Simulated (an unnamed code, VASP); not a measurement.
**Two plane-wave programs on TlSbO2**

```
CELL_PARAMETERS angstrom
1.77241 1.02330 6.57395
-1.77241 1.02330 6.57395
0.00000 -2.04661 6.57395
ATOMIC_POSITIONS crystal
Tl 0.00000 0.00000 0.00000
Sb 0.50000 0.50000 0.50000
O 0.22712 0.22712 0.22712
O 0.77288 0.77288 0.77288
```

Alike in both runs: task single point; functional PBE; k mesh 8 × 8 × 8; occupations fermi-dirac, width 0.02 eV; no spin polarisation.

```csv
,VASP,unnamed code
version,VASP 6.6.1,unnamed code
potentials or method,"VASP PAW PBE potentials, release 64 (Tl_d, Sb, O)","plane waves, PAW"
plane-wave cutoff (eV),520,420
valence electrons in the cell,30,40
```

The unnamed code gave:

- pressure (GPa): 0.0
- traceless stress, the component that is largest in VASP (GPa): -0.04
- rms of the force components (eV/Å): 0.003

Q: What did VASP give for the same quantities?

A: Pressure (GPa): -0.5; traceless stress, the component that is largest in VASP (GPa): 0.06; rms of the force components (eV/Å): 0.017.

Atom by atom the forces differ by 0.020 eV/Å (rms over components). The functional is the same, so the differences come from potentials, cutoffs and numerics. VASP's potentials hold 30 valence electrons a cell and the unnamed code's 40, so a difference there can come from the potentials and not from the codes.

Neither program's run includes spin-orbit coupling.

Run times:

|  | VASP | unnamed code |
| --- | --- | --- |
| wall time | not given | 2.6 s |
| run on | 1 core | 2 threads |
| processor | Intel Xeon 6975P-C (Granite Rapids) | Arm Neoverse V2 |
| launch command | `mpirun -np 1 vasp_std > vasp.out` | `dft run input.yaml --threads 2 --pin off --max-ram 2764MiB --backend cpu --events-out ev --progress --plain --runs-dir out` |

Each run was timed once on a shared host, so it is rough. A run may also have computed things that aren't shown. The unnamed code was a development build. These times show the scale of the cost.
